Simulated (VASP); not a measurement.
# CrI3 (R-3) in VASP: a series of runs

The runs below take CrI3 through single point, with PBE+D3(BJ).

Program: VASP 6.6.1. These are calculated values, not measurements. Logs are shortened: lines on timing, memory, paths and dates and some standing lists are left out, and cuts for length are marked.

### Step 1. The cell of the first run

The structure is trigonal, space group R-3 (No. 148). Conventional cell: a = 6.528 Å, b = 6.528 Å, c = 18.739 Å, α = 90.00°, β = 90.00°, γ = 120.00°. Cr (site symmetry 3) has 6 I at 2.65 Å within 3.5 Å. Within 3.5 Å of I (site symmetry 1) lie 2 Cr at 2.65 Å.

### Step 2. Single point, PBE+D3(BJ) (28.82 Å³/atom)

File INCAR:

```
SYSTEM = CrI3
PREC     = Accurate       ! precision mode
ENCUT    = 520            ! plane-wave cutoff, eV
EDIFF    = 1E-7           ! SCF threshold, eV
ISMEAR   = 0              ! smearing method
SIGMA    = 0.05           ! smearing width, eV
LREAL    = .False.        ! projectors in reciprocal space
LASPH    = .True.         ! aspherical terms in the spheres
NELM     = 80             ! most SCF steps
ALGO     = Normal         ! electronic algorithm
ISIF     = 2              ! what is computed and relaxed
LWAVE    = .False.        ! write WAVECAR
LCHARG   = .False.        ! write CHGCAR
GGA      = PE             ! functional
IVDW     = 12             ! dispersion correction
NBANDS   = 43             ! bands
```

File KPOINTS:

```
regular mesh
0
Gamma
  6 6 6
  0 0 0
```

File POSCAR:

```
CrI3
1.0
    3.2641077527      1.8845334897      6.2463194506
   -3.2641077527      1.8845334897      6.2463194506
    0.0000000000     -3.7690669794      6.2463194506
Cr I
2 6
Direct
    0.1669447488      0.1669447488      0.1669447488
    0.8330552512      0.8330552512      0.8330552512
    0.7570044513      0.0793177007      0.4180786233
    0.4180786233      0.7570044513      0.0793177007
    0.0793177007      0.4180786233      0.7570044513
    0.5819213767      0.2429955487      0.9206822993
    0.9206822993      0.5819213767      0.2429955487
    0.2429955487      0.9206822993      0.5819213767
```

Potentials or basis: VASP PAW PBE potentials, release 64 (Cr_pv, I).

Started as:

```console
> cat potpaw_PBE.64/Cr_pv/POTCAR potpaw_PBE.64/I/POTCAR > POTCAR
> mpirun -np 1 vasp_std > vasp.out
```

OUTCAR:

```text
SYSTEM = CrI3
   PREC = Accurate
   ENCUT = 520
   EDIFF = 1E-7
   ISMEAR = 0
   LREAL = .False.
   LASPH = .True.
   NELM = 80
   ISIF = 2
   GGA = PE
   IVDW = 12
 IVDW          = 12

 ion  position               nearest neighbor table
   1  0.167  0.167  0.167-   7 2.65   6 2.65   8 2.65   4 2.65   5 2.65   3 2.65
   2  0.833  0.833  0.833-   5 2.65   4 2.65   3 2.65   6 2.65   7 2.65   8 2.65
   3  0.757  0.079  0.418-   2 2.65   1 2.65
   4  0.418  0.757  0.079-   2 2.65   1 2.65
   5  0.079  0.418  0.757-   2 2.65   1 2.65
   6  0.582  0.243  0.921-   1 2.65   2 2.65
   7  0.921  0.582  0.243-   1 2.65   2 2.65
   8  0.243  0.921  0.582-   1 2.65   2 2.65

  LATTYP: Found a trigonal (rhomboedric) cell.
 ALAT       =     7.2953665140
 COS(alpha) =     0.5996270401

  Lattice vectors:

 A1 = (   3.2641077527,   1.8845334897,   6.2463194506)
 A2 = (  -3.2641077527,   1.8845334897,   6.2463194506)
 A3 = (   0.0000000000,  -3.7690669794,   6.2463194506)

Analysis of symmetry for initial positions (statically):
=====================================================================
 Subroutine PRICEL returns:
 Original cell was already a primitive cell.

 Routine SETGRP: Setting up the symmetry group for a
 trigonal (rhombohedral) supercell.

 Subroutine GETGRP returns: Found  6 space group operations
 (whereof  6 operations were pure point group operations)
 out of a pool of 12 trial point group operations.

The static configuration has the point symmetry S_6 .

Analysis of symmetry for dynamics (positions and initial velocities):
=====================================================================
 Subroutine PRICEL returns:
 Original cell was already a primitive cell.

 Routine SETGRP: Setting up the symmetry group for a
 trigonal (rhombohedral) supercell.

 Subroutine GETGRP returns: Found  6 space group operations
 (whereof  6 operations were pure point group operations)
 out of a pool of 12 trial point group operations.

The dynamic configuration has the point symmetry S_6 .

 Subroutine INISYM returns: Found  6 space group operations
 (whereof  6 operations are pure point group operations),
 and found     1 'primitive' translations

----------------------------------------------------------------------------------------

                                     Primitive cell

  volume of cell :     230.5387

  direct lattice vectors                    reciprocal lattice vectors
     3.264107753  1.884533490  6.246319451     0.153181218  0.088439217  0.053364759
    -3.264107753  1.884533490  6.246319451    -0.153181218  0.088439217  0.053364759
     0.000000000 -3.769066979  6.246319451     0.000000000 -0.176878434  0.053364759

  length of vectors
     7.295366514  7.295366514  7.295366514     0.184753290  0.184753290  0.184753290

  position of ions in fractional coordinates (direct lattice)
     0.166944749  0.166944749  0.166944749
     0.833055251  0.833055251  0.833055251
     0.757004451  0.079317701  0.418078623
     0.418078623  0.757004451  0.079317701
     0.079317701  0.418078623  0.757004451
     0.581921377  0.242995549  0.920682299
     0.920682299  0.581921377  0.242995549
     0.242995549  0.920682299  0.581921377

  ion indices of the primitive-cell ions
   primitive index   ion index
                 1           1
                 2           2
                 3           3
                 4           4
                 5           5
                 6           6
                 7           7
                 8           8

----------------------------------------------------------------------------------------

 KPOINTS: regular mesh

Automatic generation of k-mesh.
 Grid dimensions read from file:
 generate k-points for:    6    6    6

 Generating k-lattice:

  Cartesian coordinates                     Fractional coordinates (reciprocal lattice)
     0.025530203  0.014739870  0.008894127     0.166666667 -0.000000000  0.000000000
    -0.025530203  0.014739870  0.008894127    -0.000000000  0.166666667  0.000000000
     0.000000000 -0.029479739  0.008894127     0.000000000  0.000000000  0.166666667

  Length of vectors
     0.030792215  0.030792215  0.030792215

  Shift w.r.t. Gamma in fractional coordinates (k-lattice)
     0.000000000  0.000000000  0.000000000

 Subroutine IBZKPT returns following result:
 ===========================================

 Found     40 irreducible k-points:

 Following reciprocal coordinates:
            Coordinates               Weight
  0.000000  0.000000  0.000000      1.000000
  0.166667 -0.000000 -0.000000      6.000000
  0.333333 -0.000000 -0.000000      6.000000
  0.500000  0.000000 -0.000000      3.000000
  0.166667  0.166667 -0.000000      6.000000
  0.333333  0.166667 -0.000000      6.000000
[... 16 lines left out ...]
  0.333333  0.333333  0.166667      6.000000
  0.500000  0.333333  0.166667      6.000000
 [... further k-points ...]
[... 30 lines left out ...]
   NUPDOWN=      -1.0000    fix difference up-down
   EMIN   =  10.00;   EMAX   =-10.00  energy-range for DOS
   EFERMI =   0.00;   METHOD = LEGACY
   ISMEAR =     0;   SIGMA  =   0.05  broadening in eV -4-tet -1-fermi 0-gaus
   EFERMI_NEDOS =   21; number of points for ismear=-14 and -15
   IALGO  =     38    algorithm
   IMIX   =      4    mixing-type and parameters
     AMIX     =   0.40;   BMIX     =  1.00
     AMIX_MAG =   1.60;   BMIX_MAG =  1.00
  volume/ion in A,a.u.               =      28.82       194.47
  Fermi-wavevector in a.u.,A,eV,Ry     =   1.078967  2.038952 15.839495  1.164170
  Thomas-Fermi vector in A             =   2.214920
   LORBIT       =      0    0 simple, 1 ext, 2 COOP (PROOUT), +10 PAW based schemes
   GGA     = PE    functional components
   LHFCALC =     F    Hartree Fock is set to
   AEXX    =    0.0000 exact exchange contribution
   IVDW    =    12    specifies the selected vdW correction
   LEPSILON=     F    determine dielectric tensor
   LRPA    =     F    only Hartree local field effects (RPA)
 non-spin polarized calculation
 Gauss-broadening in eV      SIGMA  =   0.05
  energy-cutoff  :      520.00
  volume of cell :      230.54
 maximum number of plane-waves:      6222
   NGX = 27   NGY = 27   NGZ = 27

 number of electron      66.0000008 magnetization

 Free energy of the ion-electron system (eV)
  ---------------------------------------------------
  ext. energy  EPLUGINS =         0.00000000
  ---------------------------------------------------
  free energy    TOTEN  =       -28.01207865 eV

  energy without entropy =      -27.98424594  energy(sigma->0) =      -27.99816230

 E-fermi :   6.1087     XC(G=0):  -9.5047

 val. band max:        6.1079613878   @ k =   0.3333  -0.1667   0.5000
 cond. band min:       6.1102216063   @ k =  -0.3333   0.1667   0.0000
 fundamental gap:      0.0022602185
 Fermi energy:         6.1087262902

 k-point     1 :       0.0000    0.0000    0.0000
  band No.  band energies     occupation
      1     -37.0569      2.00000
      2     -37.0569      2.00000
      3     -37.0509      2.00000
      4     -37.0509      2.00000
      5     -37.0330      2.00000
      6     -37.0308      2.00000
[... 35 lines left out ...]
     42      11.1133      0.00000
     43      11.2324      0.00000

 k-point     2 :       0.1667   -0.0000   -0.0000
  band No.  band energies     occupation
      1     -37.0570      2.00000
      2     -37.0566      2.00000
      3     -37.0512      2.00000
      4     -37.0508      2.00000
      5     -37.0329      2.00000
      6     -37.0310      2.00000
[... 35 lines left out ...]
     42      11.1998      0.00000
     43      11.4395      0.00000

 k-point     3 :       0.3333   -0.0000   -0.0000
  band No.  band energies     occupation
      1     -37.0572      2.00000
      2     -37.0559      2.00000
      3     -37.0520      2.00000
      4     -37.0506      2.00000
      5     -37.0325      2.00000
      6     -37.0313      2.00000
[... 919 lines left out ...]
      6     -37.0310      2.00000
[... 35 lines left out ...]
     42      11.4799      0.00000
     43      11.6424      0.00000

 k-point    24 :       0.5000    0.3333    0.1667
  band No.  band energies     occupation
      1     -37.0572      2.00000
      2     -37.0560      2.00000
      3     -37.0518      2.00000
      4     -37.0506      2.00000
      5     -37.0326      2.00000
      6     -37.0312      2.00000
[... 35 lines left out ...]
     42      11.0153      0.00000
     43      11.5239      0.00000

 [... further k-points ...]

------------------------ aborting loop because EDIFF is reached ----------------------------------------

 Edisp (eV)   -3.41952

 E8    (eV) :    -1.5250

  FORCE on cell =-STRESS in cart. coord.  units (eV):
  Direction    XX          YY          ZZ          XY          YZ          ZX
  --------------------------------------------------------------------------------------
  -------------------------------------------------------------------------------------
  Total       0.94486     0.94486     0.94342     0.00000     0.00000     0.00000
  in kB       6.56650     6.56650     6.55648     0.00000     0.00000     0.00000
  external pressure =        6.56 kB  Pullay stress =        0.00 kB

 VOLUME and BASIS-vectors are now :
 -----------------------------------------------------------------------------
  energy-cutoff  :      520.00
  volume of cell :      230.54
      direct lattice vectors                 reciprocal lattice vectors
     3.264107753  1.884533490  6.246319451     0.153181218  0.088439217  0.053364759
    -3.264107753  1.884533490  6.246319451    -0.153181218  0.088439217  0.053364759
     0.000000000 -3.769066979  6.246319451     0.000000000 -0.176878434  0.053364759

 POSITION                                       TOTAL-FORCE (eV/Angst)
 -----------------------------------------------------------------------------------
      0.00000      0.00000      3.12837         0.000000     -0.000000      0.002991
      0.00000      0.00000     15.61059         0.000000     -0.000000     -0.002991
      2.21204      0.00031      7.83539         0.003104     -0.000233      0.010862
     -1.10629      1.91553      7.83539        -0.001351      0.002805      0.010862
     -1.10575     -1.91584      7.83539        -0.001754     -0.002572      0.010862
      1.10629     -1.91553     10.90357         0.001351     -0.002805     -0.010862
      1.10575      1.91584     10.90357         0.001754      0.002572     -0.010862
     -2.21204     -0.00031     10.90357        -0.003104      0.000233     -0.010862
 -----------------------------------------------------------------------------------
    total drift:                               -0.000000     -0.000000      0.000000

  FREE ENERGIE OF THE ION-ELECTRON SYSTEM (eV)
  ---------------------------------------------------
  free  energy   TOTEN  =       -31.4315952490 eV

  energy  without entropy=      -31.4037625393  energy(sigma->0) =      -31.41767889
```

Wall time 19 min (1 thread of Intel Xeon 8259CL, shared host); peak memory 0.56 GiB.

Results:

* Free energy: -31.4316 eV
* Pressure: 0.7 GPa
* Largest force: 0.011 eV/Å
* Band gap on the k mesh: zero (bands 33 and 34 overlap by 0.20 eV)
* Dispersion energy per atom: -0.427 eV

Forces on the atoms (eV/Å):
```
Cr   0.000  0.000  0.003
Cr   0.000  0.000 -0.003
I    0.003  0.000  0.011
I   -0.001  0.003  0.011
I   -0.002 -0.003  0.011
I    0.001 -0.003 -0.011
I    0.002  0.003 -0.011
I   -0.003  0.000 -0.011
```

Levels at points of the mesh, in eV from the Fermi level:
| k point | band 31 | band 32 | band 33 | band 34 | band 35 | band 36 |
| --- | --- | --- | --- | --- | --- | --- |
| (0.00, 0.00, 0.00) | -0.26 | -0.25 | -0.17 | -0.17 | 0.07 | 0.07 |
| (0.50, 0.00, 0.00) | -0.45 | -0.43 | -0.02 | 0.12 | 0.15 | 0.34 |
| (0.50, 0.50, 0.00) | -0.40 | -0.24 | -0.06 | 0.08 | 0.12 | 0.37 |
| (0.50, 0.50, 0.50) | -0.25 | -0.19 | -0.19 | 0.03 | 0.17 | 0.17 |

Caveat: spin-orbit coupling is left out, which moves the levels of the heavy elements; the run has no spin polarisation; semilocal functionals often make such compounds metallic where correlation or magnetic order opens a gap, which also shifts bond lengths. Spin polarisation is off, so any magnetic state and its effect on volume and gap are missing.

### Step 3. Single point, PBE+D3(BJ) (29.42 Å³/atom)

This run uses another cell than the first one, of 29.42 Å³/atom.

File INCAR:

```
  PREC = Accurate
  ENCUT = 520
  EDIFF = 1E-6
  ISMEAR = 0
  SIGMA = 0.05
  LREAL = F
  LASPH = T
  NELM = 100
  ALGO = Normal
  ISIF = 2
  LWAVE = F
  LCHARG = F
  GGA = PE
  IVDW = 12
  NBANDS = 43
```

File KPOINTS:

```
Automatic mesh
0
Gamma
  6 6 6
```

File POSCAR:

```
CrI3
1.0
    3.2856356412      1.8969626219      6.2931662662
   -3.2856356412      1.8969626219      6.2931662662
    0.0000000000     -3.7939252439      6.2931662662
Cr I
2 6
Direct
    0.1669370033      0.1669370033      0.1669370033
    0.8330629967      0.8330629967      0.8330629967
    0.7604175279      0.0772627884      0.4187768962
    0.4187768962      0.7604175279      0.0772627884
    0.0772627884      0.4187768962      0.7604175279
    0.5812231038      0.2395824721      0.9227372116
    0.9227372116      0.5812231038      0.2395824721
    0.2395824721      0.9227372116      0.5812231038
```

Potentials or basis: VASP PAW PBE potentials, release 64 (Cr_pv, I).

Started as:

```console
> cat potpaw_PBE.64/Cr_pv/POTCAR potpaw_PBE.64/I/POTCAR > POTCAR
> mpirun -np 1 vasp_std > vasp.out
```

Run time: 17 min. Hardware: 1 thread of Intel Xeon 8259CL, shared host; peak memory 0.57 GiB.

The run converged. Its results:

```yaml
Free_energy: -31.4464 eV
Pressure: 0.2 GPa
Largest_force: 0.007 eV/Å
Band_gap_on_the_k_mesh: zero (bands 33 and 34 overlap by 0.21 eV)
Dispersion_energy_per_atom: -0.418 eV
```

Forces in eV/Å, atoms in the order of the input:
```
Cr   0.000  0.000  0.000
Cr   0.000  0.000  0.000
I    0.006 -0.001  0.004
I   -0.003  0.006  0.004
I   -0.004 -0.005  0.004
I    0.003 -0.006 -0.004
I    0.004  0.005 -0.004
I   -0.006  0.001 -0.004
```

Levels at points of the mesh, in eV from the Fermi level:
| k point | band 30 | band 31 | band 32 | band 33 | band 34 | band 35 | band 36 | band 37 |
| --- | --- | --- | --- | --- | --- | --- | --- | --- |
| (0.00, 0.00, 0.00) | -0.65 | -0.25 | -0.24 | -0.17 | -0.17 | 0.08 | 0.08 | 1.52 |
| (0.50, 0.00, 0.00) | -1.22 | -0.44 | -0.39 | -0.01 | 0.13 | 0.13 | 0.34 | 1.22 |
| (0.50, 0.50, 0.00) | -1.22 | -0.39 | -0.21 | -0.06 | 0.10 | 0.11 | 0.35 | 1.19 |
| (0.50, 0.50, 0.50) | -0.84 | -0.26 | -0.18 | -0.18 | 0.03 | 0.17 | 0.17 | 1.18 |

Caveat: spin-orbit coupling is left out, which moves the levels of the heavy elements; the run has no spin polarisation; semilocal functionals often make such compounds metallic where correlation or magnetic order opens a gap, which also shifts bond lengths.

### Step 4. Single point, PBE+D3(BJ)

This run uses another cell than the first one, of 30.02 Å³/atom.

File INCAR:

```
ALGO = Normal
EDIFF = 1E-6
ENCUT = 520
GGA = PE
ISIF = 2
ISMEAR = 0
IVDW = 12
LASPH = T
LCHARG = T
LELF = T
LREAL = F
LVHAR = T
LWAVE = F
NBANDS = 43
NELM = 80
PREC = Accurate
SIGMA = 0.05
```

File KPOINTS:

```
k-points
0
Gamma
  6 6 6
```

File POSCAR:

```
CrI3
1.0
    3.3104651533      1.9112979474      6.3256315316
   -3.3104651533      1.9112979474      6.3256315316
    0.0000000000     -3.8225958948      6.3256315316
Cr I
2 6
Direct
    0.1668696808      0.1668696808      0.1668696808
    0.8331303192      0.8331303192      0.8331303192
    0.7646498057      0.0740293011      0.4194585515
    0.4194585515      0.7646498057      0.0740293011
    0.0740293011      0.4194585515      0.7646498057
    0.5805414485      0.2353501943      0.9259706989
    0.9259706989      0.5805414485      0.2353501943
    0.2353501943      0.9259706989      0.5805414485
```

Started as:

```console
> cat potpaw_PBE.64/Cr_pv/POTCAR potpaw_PBE.64/I/POTCAR > POTCAR
> mpirun -np 1 vasp_std > vasp.out
```

It took 19 min on 1 thread of Intel Xeon 8259CL, shared host; peak memory 0.6 GiB.

Results (log left out):

```yaml
Free_energy: -31.4504 eV
Pressure: -0.1 GPa
Largest_force: 0.005 eV/Å
Band_gap_on_the_k_mesh: zero (bands 33 and 34 overlap by 0.19 eV)
Dispersion_energy_per_atom: -0.409 eV
```

Forces on the atoms (eV/Å):
```
Cr   0.000  0.000  0.000
Cr   0.000  0.000  0.000
I    0.004  0.000  0.003
I   -0.002  0.003  0.003
I   -0.002 -0.004  0.003
I    0.002 -0.003 -0.003
I    0.002  0.004 -0.003
I   -0.004  0.000 -0.003
```

Levels at points of the mesh, in eV from the Fermi level:
| k point | band 31 | band 32 | band 33 | band 34 | band 35 | band 36 |
| --- | --- | --- | --- | --- | --- | --- |
| (0.00, 0.00, 0.00) | -0.26 | -0.22 | -0.16 | -0.16 | 0.09 | 0.09 |
| (0.50, 0.00, 0.00) | -0.43 | -0.35 | -0.01 | 0.11 | 0.13 | 0.35 |
| (0.50, 0.50, 0.00) | -0.38 | -0.19 | -0.05 | 0.10 | 0.11 | 0.34 |
| (0.50, 0.50, 0.50) | -0.27 | -0.17 | -0.17 | 0.04 | 0.17 | 0.17 |

Caveat: spin-orbit coupling is left out, which moves the levels of the heavy elements; the run has no spin polarisation; semilocal functionals often make such compounds metallic where correlation or magnetic order opens a gap, which also shifts bond lengths. Spin polarisation is off, so any magnetic state and its effect on volume and gap are missing.

### Step 5. The runs side by side

```csv
cell,gap on the mesh (eV),pressure (GPa),largest force (eV/Å)
"a = 7.295 Å, angles 53.2°, 8 atoms, atomic positions A",none,0.7,0.01
"a = 7.348 Å, angles 53.1°, 8 atoms, atomic positions B",none,0.2,0.01
"a = 7.391 Å, angles 53.2°, 8 atoms, atomic positions C",none,-0.1,0.01
```

Alike in all rows: task single point; level PBE+D3(BJ); potentials or basis VASP PAW PBE potentials, release 64 (Cr_pv, I); no spin polarisation; k mesh 6 × 6 × 6; cutoff (eV) 520; smearing gaussian 0.05 eV.

Caveats: spin-orbit coupling is left out, which moves the levels of the heavy elements; the run has no spin polarisation; semilocal functionals often make such compounds metallic where correlation or magnetic order opens a gap, which also shifts bond lengths.

Total energies depend on the potentials used, so only differences within one code and one set of settings carry meaning.
